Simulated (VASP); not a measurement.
# H20CO12 in VASP: a series of runs

The runs below take H20CO12 through single point, with PBE.

Program: VASP 6.6.1. These are calculated values, not measurements. Logs are shortened: lines on timing, memory, paths and dates and some standing lists are left out, and cuts for length are marked.

### Step 1. The cell of the first run

The cell holds a disordered packing, 33 atoms: a = 7.153 Å, b = 7.153 Å, c = 7.153 Å, α = 90.00°, β = 90.00°, γ = 90.00°.

### Step 2. Single point, PBE

The input, INCAR:

```
  ALGO = Normal
  EDIFF = 1E-6
  ENCUT = 520
  GGA = PE
  ISIF = 2
  ISMEAR = -1
  LASPH = T
  LCHARG = T
  LELF = T
  LREAL = Auto
  LVHAR = T
  LWAVE = F
  NBANDS = 70
  NELM = 60
  PREC = Accurate
  SIGMA = 0.02
```

The input, KPOINTS:

```
k-points
0
Gamma
  1 1 1
```

The input, POSCAR:

```
H20CO12
1.0
    7.1530900000      0.0000000000      0.0000000000
    0.0000000000      7.1530900000      0.0000000000
    0.0000000000      0.0000000000      7.1530900000
O H C
12 20 1
Direct
    0.3093488269      0.0934281548      0.5242210010
    0.9103757956      0.6355295404      0.0349219708
    0.7605524326      0.4657847168      0.3978001116
    0.9947309484      0.9642685888      0.3487304088
    0.4191754892      0.4078377317      0.2123977190
    0.4326661625      0.5737520428      0.7996823750
    0.2954806944      0.1229119164      0.9403628362
    0.3274808509      0.7644808048      0.1028925961
    0.7500674534      0.7631247475      0.5976577954
    0.0582405646      0.4554814772      0.6991244343
    0.8123062900      0.0583104644      1.0075645630
    0.6803912715      0.1523397581      0.7331237269
    0.3704692657     -0.0218926366      0.4890054508
    0.3535814592      0.1949786736      0.4484635311
    0.8985906790      0.5444779808     -0.0676490859
    0.8275025199      0.5835799633      0.1258756705
    0.6634195851      0.3756278755      0.4208530859
    0.7268606994      0.5872986360      0.4729704226
    1.1119250562      1.0374537438      0.3879022912
    0.9508617954      1.0181893419      0.2253851133
    0.3563075538      0.2985003684      0.1421483583
    0.3804649459      0.5390118117      0.1739388153
    0.3169818917      0.5418217861      0.7239528651
    0.5245844803      0.6433862848      0.7165714398
    0.3015060624      0.0006989986      1.0022661535
    0.4023995224      0.1011311196      0.8608447538
    0.3751385765      0.7087566352     -0.0117711367
    0.2016750803      0.7198567332      0.0936797943
    0.8291801166      0.8604812745      0.5312948670
    0.8222180904      0.7315300101      0.6997535331
   -0.0303924598      0.4243340990      0.5970985966
    0.1010891796      0.3368893723      0.7652916432
    0.7496620342      0.1203256215      0.8739999077
```

Potentials or basis: VASP PAW PBE potentials, release 64 (O, H, C).

The run is started by

```bash
> cat potpaw_PBE.64/O/POTCAR potpaw_PBE.64/H/POTCAR potpaw_PBE.64/C/POTCAR > POTCAR
> mpirun -np 1 vasp_gam > vasp.out
```

OUTCAR:

```text
EDIFF = 1E-6
   ENCUT = 520
   GGA = PE
   ISIF = 2
   ISMEAR = -1
   LASPH = T
   LREAL = Auto
   NELM = 60
   PREC = Accurate

 ion  position               nearest neighbor table
   1  0.309  0.093  0.524-  14 0.96  13 0.97
   2  0.910  0.636  0.035-  16 0.96  15 0.98
   3  0.761  0.466  0.398-  17 0.96  18 1.05
   4  0.995  0.964  0.349-  20 1.01  19 1.03
   5  0.419  0.408  0.212-  22 1.02  21 1.03
   6  0.433  0.574  0.800-  23 1.02  24 1.02
   7  0.295  0.123  0.940-  26 0.97  25 0.98
   8  0.327  0.764  0.103-  28 0.96  27 0.97
   9  0.750  0.763  0.598-  30 0.92  29 1.02
  10  0.058  0.455  0.699-  31 0.99  32 1.02
  11  0.812  0.058  0.008-  33 1.14
  12  0.680  0.152  0.733-  33 1.15
  13  0.370  0.978  0.489-   1 0.97
  14  0.354  0.195  0.448-   1 0.96
  15  0.899  0.544  0.932-   2 0.98
  16  0.828  0.584  0.126-   2 0.96
[... 14 lines left out ...]
  31  0.970  0.424  0.597-  10 0.99
  32  0.101  0.337  0.765-  10 1.02
  33  0.750  0.120  0.874-  11 1.14  12 1.15

  LATTYP: Found a simple cubic cell.
 ALAT       =     7.1530900000

  Lattice vectors:

 A1 = (   7.1530900000,   0.0000000000,   0.0000000000)
 A2 = (   0.0000000000,   7.1530900000,   0.0000000000)
 A3 = (   0.0000000000,   0.0000000000,   7.1530900000)

Analysis of symmetry for initial positions (statically):
=====================================================================
 Subroutine PRICEL returns:
 Original cell was already a primitive cell.

 Routine SETGRP: Setting up the symmetry group for a
 simple cubic supercell.

 Subroutine GETGRP returns: Found  1 space group operations
 (whereof  1 operations were pure point group operations)
 out of a pool of 48 trial point group operations.

The static configuration has the point symmetry C_1 .

Analysis of symmetry for dynamics (positions and initial velocities):
=====================================================================
 Subroutine PRICEL returns:
 Original cell was already a primitive cell.

 Routine SETGRP: Setting up the symmetry group for a
 simple cubic supercell.

 Subroutine GETGRP returns: Found  1 space group operations
 (whereof  1 operations were pure point group operations)
 out of a pool of 48 trial point group operations.

The dynamic configuration has the point symmetry C_1 .

 Subroutine INISYM returns: Found  1 space group operations
 (whereof  1 operations are pure point group operations),
 and found     1 'primitive' translations

----------------------------------------------------------------------------------------

                                     Primitive cell

  volume of cell :     366.0000

  direct lattice vectors                    reciprocal lattice vectors
     7.153090000  0.000000000  0.000000000     0.139799723  0.000000000  0.000000000
     0.000000000  7.153090000  0.000000000     0.000000000  0.139799723  0.000000000
     0.000000000  0.000000000  7.153090000     0.000000000  0.000000000  0.139799723

  length of vectors
     7.153090000  7.153090000  7.153090000     0.139799723  0.139799723  0.139799723

  position of ions in fractional coordinates (direct lattice)
     0.309348827  0.093428155  0.524221001
     0.910375796  0.635529540  0.034921971
     0.760552433  0.465784717  0.397800112
     0.994730948  0.964268589  0.348730409
     0.419175489  0.407837732  0.212397719
     0.432666162  0.573752043  0.799682375
[... 25 lines left out ...]
     0.101089180  0.336889372  0.765291643
     0.749662034  0.120325622  0.873999908

  ion indices of the primitive-cell ions
   primitive index   ion index
                 1           1
                 2           2
                 3           3
                 4           4
                 5           5
                 6           6
[... 25 lines left out ...]
                32          32
                33          33

----------------------------------------------------------------------------------------

 KPOINTS: k-points

Automatic generation of k-mesh.
 Grid dimensions read from file:
 generate k-points for:    1    1    1

 Generating k-lattice:

  Cartesian coordinates                     Fractional coordinates (reciprocal lattice)
     0.139799723  0.000000000  0.000000000     1.000000000  0.000000000  0.000000000
     0.000000000  0.139799723  0.000000000     0.000000000  1.000000000  0.000000000
     0.000000000  0.000000000  0.139799723     0.000000000  0.000000000  1.000000000

  Length of vectors
     0.139799723  0.139799723  0.139799723

  Shift w.r.t. Gamma in fractional coordinates (k-lattice)
     0.000000000  0.000000000  0.000000000

 Subroutine IBZKPT returns following result:
 ===========================================

 Found      1 irreducible k-points:

 Following reciprocal coordinates:
            Coordinates               Weight
  0.000000  0.000000  0.000000      1.000000
   k-points           NKPTS =      1   k-points in BZ     NKDIM =      1   number of bands    NBANDS=     70
   number of dos      NEDOS =    301   number of ions     NIONS =     33
   total plane-waves  NPLWV = 157464
   dimension x,y,z NGX =    54 NGY =   54 NGZ =   54
   dimension x,y,z NGXF=   108 NGYF=  108 NGZF=  108
   ions per type =              12  20   1
   NGX,Y,Z   is equivalent  to a cutoff of  12.55, 12.55, 12.55 a.u.
   NGXF,Y,Z  is equivalent  to a cutoff of  25.10, 25.10, 25.10 a.u.
 SYSTEM =  unknown system
   PREC   = accura    normal or accurate (medium, high low for compatibility)
   ISTART =      0    job   : 0-new  1-cont  2-samecut
   ICHARG =      2    charge: 1-file 2-atom 10-const
   ISPIN  =      1    spin polarized calculation?
   LNONCOLLINEAR =      F non collinear calculations
   LSORBIT =      F    spin-orbit coupling
   LASPH  =      T    aspherical Exc in radial PAW
   ENCUT  =  520.0 eV  38.22 Ry    6.18 a.u.  13.30 13.30 13.30*2*pi/ulx,y,z
   NELM   =     60;   NELMIN=  2; NELMDL= -5     # of ELM steps
   EDIFF  = 0.1E-05   stopping-criterion for ELM
   LREAL  =      T    real-space projection
   EDIFFG = 0.1E-04   stopping-criterion for IOM
   NSW    =      0    number of steps for IOM
   IBRION =     -1    ionic relax: 0-MD 1-quasi-New 2-CG
   NFREE  =      0    steps in history (QN), initial steepest desc. (CG)
   ISIF   =      2    stress and relaxation
   ISYM   =      2    0-nonsym 1-usesym 2-fastsym
   POTIM  = 0.5000    time-step for ionic-motion
   TEBEG  =    0.0;   TEEND  =   0.0 temperature during run
   PSTRESS=    0.0 pullay stress
   NELECT =      96.0000    total number of electrons
   NUPDOWN=      -1.0000    fix difference up-down
   EMIN   =  10.00;   EMAX   =-10.00  energy-range for DOS
   EFERMI =   0.00;   METHOD = LEGACY
   ISMEAR =    -1;   SIGMA  =   0.02  broadening in eV -4-tet -1-fermi 0-gaus
   EFERMI_NEDOS =   21; number of points for ismear=-14 and -15
   IALGO  =     38    algorithm
   IMIX   =      4    mixing-type and parameters
     AMIX     =   0.40;   BMIX     =  1.00
     AMIX_MAG =   1.60;   BMIX_MAG =  1.00
  volume/ion in A,a.u.               =      11.09        74.85
  Fermi-wavevector in a.u.,A,eV,Ry     =   1.047944  1.980328 14.941746  1.098187
  Thomas-Fermi vector in A             =   2.182846
   LORBIT       =      0    0 simple, 1 ext, 2 COOP (PROOUT), +10 PAW based schemes
   GGA     = PE    functional components
   LHFCALC =     F    Hartree Fock is set to
   AEXX    =    0.0000 exact exchange contribution
   IVDW    =     0    specifies the selected vdW correction
   LEPSILON=     F    determine dielectric tensor
   LRPA    =     F    only Hartree local field effects (RPA)
 non-spin polarized calculation
  energy-cutoff  :      520.00
  volume of cell :      366.00
 maximum number of plane-waves:      4898
 NGX is ok and might be reduce to    54

 number of electron      96.0000006 magnetization

 Free energy of the ion-electron system (eV)
  ---------------------------------------------------
  ext. energy  EPLUGINS =         0.00000000
  ---------------------------------------------------
  free energy    TOTEN  =      -167.59527278 eV

  energy without entropy =     -167.59527278  energy(sigma->0) =     -167.59527278

 E-fermi :  -2.5523     XC(G=0):  -6.7177

 val. band max:       -3.0408420956   @ k =   0.0000   0.0000   0.0000
 cond. band min:       0.7189879448   @ k =   0.0000   0.0000   0.0000
 fundamental gap:      3.7598300403
 Fermi energy:        -2.5522613055

 k-point     1 :       0.0000    0.0000    0.0000
  band No.  band energies     occupation
      1     -26.7571      2.00000
      2     -25.6910      2.00000
      3     -23.1788      2.00000
      4     -22.7369      2.00000
      5     -22.6642      2.00000
      6     -22.1669      2.00000
[... 52 lines left out ...]
     59       5.5557      0.00000
     60       5.7783      0.00000
 [bands above 60 left out]

------------------------ aborting loop because EDIFF is reached ----------------------------------------

  FORCE on cell =-STRESS in cart. coord.  units (eV):
  Direction    XX          YY          ZZ          XY          YZ          ZX
  --------------------------------------------------------------------------------------
  -------------------------------------------------------------------------------------
  Total        1.4421054     -3.3931433      7.3459155     -2.1631589     -1.5985456      1.2491065
  in kB        6.3128650    -14.8535999     32.1569938     -9.4693013     -6.9976874      5.4680061
  external PRESSURE =       7.8720863 kB  Pullay stress =       0.0000000 kB

 VOLUME and BASIS-vectors are now :
 -----------------------------------------------------------------------------
  energy-cutoff  :      520.00
  volume of cell :      366.00
      direct lattice vectors                 reciprocal lattice vectors
     7.153090000  0.000000000  0.000000000     0.139799723  0.000000000  0.000000000
     0.000000000  7.153090000  0.000000000     0.000000000  0.139799723  0.000000000
     0.000000000  0.000000000  7.153090000     0.000000000  0.000000000  0.139799723

 POSITION                                       TOTAL-FORCE (eV/Angst)
 -----------------------------------------------------------------------------------
      2.21280      0.66830      3.74980        -0.799136     -0.408757      0.555299
      6.51200      4.54600      0.24980         0.437337     -0.042950     -1.351580
      5.44030      3.33180      2.84550         0.644836      1.356594      0.921890
      7.11540      6.89750      2.49450         0.401547      1.186399     -0.775523
      2.99840      2.91730      1.51930        -0.721693     -1.377353     -0.120630
      3.09490      4.10410      5.72020         0.158870      0.587112     -1.519745
[... 25 lines left out ...]
      0.72310      2.40980      5.47420        -0.590453      1.146583     -1.073692
      5.36240      0.86070      6.25180        -0.061662     -0.742290     -0.094740
 -----------------------------------------------------------------------------------
    total drift:                                0.001632      0.001672      0.005946

  FREE ENERGIE OF THE ION-ELECTRON SYSTEM (eV)
  ---------------------------------------------------
  free  energy   TOTEN  =      -167.5952727828 eV

  energy  without entropy=     -167.5952727828  energy(sigma->0) =     -167.59527278
```

Wall time 31 s (1 thread of Intel Xeon 6975P-C (Granite Rapids), shared host); peak memory 0.37 GiB.

Results:

* Free energy: -167.5953 eV
* Pressure: 0.8 GPa
* Largest force: 3.543 eV/Å
* Band gap on the k mesh: 3.76 eV

Forces on the atoms (eV/Å):
```
O   -0.799 -0.409  0.555
O    0.437 -0.043 -1.352
O    0.645  1.357  0.922
O    0.402  1.186 -0.776
O   -0.722 -1.377 -0.121
O    0.159  0.587 -1.520
O    0.092 -0.071  0.367
O    0.422  0.617  0.560
O   -1.166  1.991 -2.260
O    0.409 -1.231  0.979
O    1.444 -0.537  2.974
O   -1.385  1.510 -2.890
H    0.401  0.005 -0.293
H    0.599  0.633 -0.670
H    0.553  0.313  0.061
H   -0.666 -0.344  1.394
H   -0.528 -0.106 -0.233
H    0.555 -1.559 -0.972
H   -1.319 -0.764 -0.145
H    0.528 -0.663  1.596
H    0.656  2.196  0.211
H    0.059 -1.517  0.230
H    1.040  0.445  0.486
H   -1.290 -0.792  0.692
H   -0.670 -0.485  0.735
H    0.141  0.741 -0.880
H    0.834 -0.392 -1.148
H   -1.722 -0.033  0.389
H   -0.453 -0.561 -0.236
H    1.775 -0.925  2.588
H    0.221 -0.174 -0.078
H   -0.590  1.147 -1.074
C   -0.062 -0.742 -0.095
```

Levels at points of the mesh, in eV from the valence-band top:
```
           k point  band 44  band 45  band 46  band 47  band 48  band 49  band 50  band 51  band 52  band 53
(0.00, 0.00, 0.00)    -1.01    -0.79    -0.60    -0.37     0.00     3.76     5.18     5.71     6.61     6.92
```

Caveat: the k points lie up to 0.88 Å⁻¹ apart; the atoms stand as in a frame of molecular dynamics.

### Step 3. Single point, PBE

The input, INCAR:

```
PREC = Accurate ; ENCUT = 520
EDIFF = 1E-6 ; ISMEAR = -1
SIGMA = 0.02 ; LREAL = Auto
LASPH = T ; NELM = 80
ALGO = Normal ; ISIF = 2
LWAVE = F ; LCHARG = F
GGA = PE ; NBANDS = 70
```

The input, KPOINTS:

```
Automatic mesh
0
Gamma
  1 1 1
```

The input, POSCAR:

```
H20CO12
1.0
    7.1530900000      0.0000000000      0.0000000000
    0.0000000000      7.1530900000      0.0000000000
    0.0000000000      0.0000000000      7.1530900000
O H C
12 20 1
Direct
    0.2994090666      0.1385135655      0.5176224541
    0.9455214460      0.6369135576      0.0285750634
    0.7694996149      0.4634360815      0.3495831871
    0.9856719264      0.9636954100      0.3553569157
    0.4058805355      0.3861408147      0.2528277989
    0.3923898623      0.5760866982      0.7761540817
    0.2880573291      0.1675359879      0.9487368396
    0.2798231254      0.7675703787      0.0949240119
    0.7349271434      0.7975014994      0.5754436195
    0.0247585309      0.4084808104      0.6995298535
    0.8326191897      0.0588696633      0.9890550797
    0.6421840072      0.1773639085      0.7419870294
    0.4284302309      0.0941551134      0.5145049203
    0.3154720547      0.2560991124      0.4490367100
    0.9640029693      0.5516776666     -0.0757854298
    0.8786552385      0.5678664745      0.1360950303
    0.6403386508      0.4112768048      0.3259011141
    0.7564702807      0.5856489992      0.4242082792
    1.0947296902      1.0205100173      0.4273817329
    0.9094950574      1.0599475192      0.3017297420
    0.3761870744      0.3131373994      0.1450422125
    0.3475560911      0.5085354721      0.2274821091
    0.2696736655      0.5408431880      0.7220795488
    0.4585990111      0.6366758981      0.6762252397
    0.2627256193      0.0358306690      0.9732157711
    0.3589917085      0.1764412303      0.8340311670
    0.3498907465      0.6953917817     -0.0015517769
    0.1378704867      0.7296566938      0.0852498710
    0.8393435564      0.8412727926      0.4985817318
    0.7673606791      0.7736516666      0.7107138314
   -0.0476157856      0.3789551089      0.5907097492
    0.0438971130      0.2925449002      0.7721977495
    0.7382403968      0.1256380110      0.8690230376
```

Potentials or basis: VASP PAW PBE potentials, release 64 (O, H, C).

The run is started by

```bash
> cat potpaw_PBE.64/O/POTCAR potpaw_PBE.64/H/POTCAR potpaw_PBE.64/C/POTCAR > POTCAR
> mpirun -np 1 vasp_gam > vasp.out
```

It took 30 s on 1 thread of Intel Xeon 6975P-C (Granite Rapids), shared host; peak memory 0.37 GiB.

It converged, with:

| Item | Value |
| --- | --- |
| Free energy | -168.6784 eV |
| Pressure | -1.1 GPa |
| Largest force | 2.412 eV/Å |
| Band gap on the k mesh | 3.95 eV |

Forces on the atoms (eV/Å):
```
O    0.256 -0.248  0.347
O   -1.073 -0.374  1.286
O   -0.086  0.797  0.535
O    1.033 -0.540  1.194
O    0.146  1.132  1.294
O   -0.674 -0.449  0.055
O   -0.404  0.582  0.420
O   -0.671 -0.341  0.101
O   -1.175 -1.155  1.761
O    0.576 -0.030  1.393
O   -0.949  1.056 -1.135
O    1.294 -0.262  1.675
H   -0.213 -0.476  0.066
H   -0.199  0.320 -0.445
H   -0.061 -0.345 -0.194
H    0.594  0.488 -1.089
H    0.583  0.806  0.082
H   -0.331 -1.373 -0.598
H   -0.724 -0.171 -0.888
H   -0.065  0.674 -0.226
H   -0.465 -1.187 -1.433
H    0.179  0.239  0.006
H    0.355 -0.011  0.243
H    0.425  0.358 -0.504
H    0.156 -0.561  0.256
H    0.012 -0.085 -0.405
H   -0.739  0.382  0.069
H    1.675  0.174 -0.218
H    1.029  0.762 -0.024
H    0.234  0.258 -1.731
H   -0.682 -0.150 -0.883
H    0.371  0.349 -0.459
C   -0.405 -0.617 -0.553
```

Stress tensor (GPa, compression positive):
```
-1.22  0.14 -1.20
 0.14 -0.20  1.05
-1.20  1.05 -1.89
```

Levels at points of the mesh, in eV from the valence-band top:
| k point | band 44 | band 45 | band 46 | band 47 | band 48 | band 49 | band 50 | band 51 | band 52 | band 53 |
| --- | --- | --- | --- | --- | --- | --- | --- | --- | --- | --- |
| (0.00, 0.00, 0.00) | -0.81 | -0.77 | -0.68 | -0.37 | 0.00 | 3.95 | 5.04 | 5.10 | 6.68 | 7.06 |

Caveat: the k points lie up to 0.88 Å⁻¹ apart; the atoms stand as in a frame of molecular dynamics.

(Continued in part 2 of 2.)
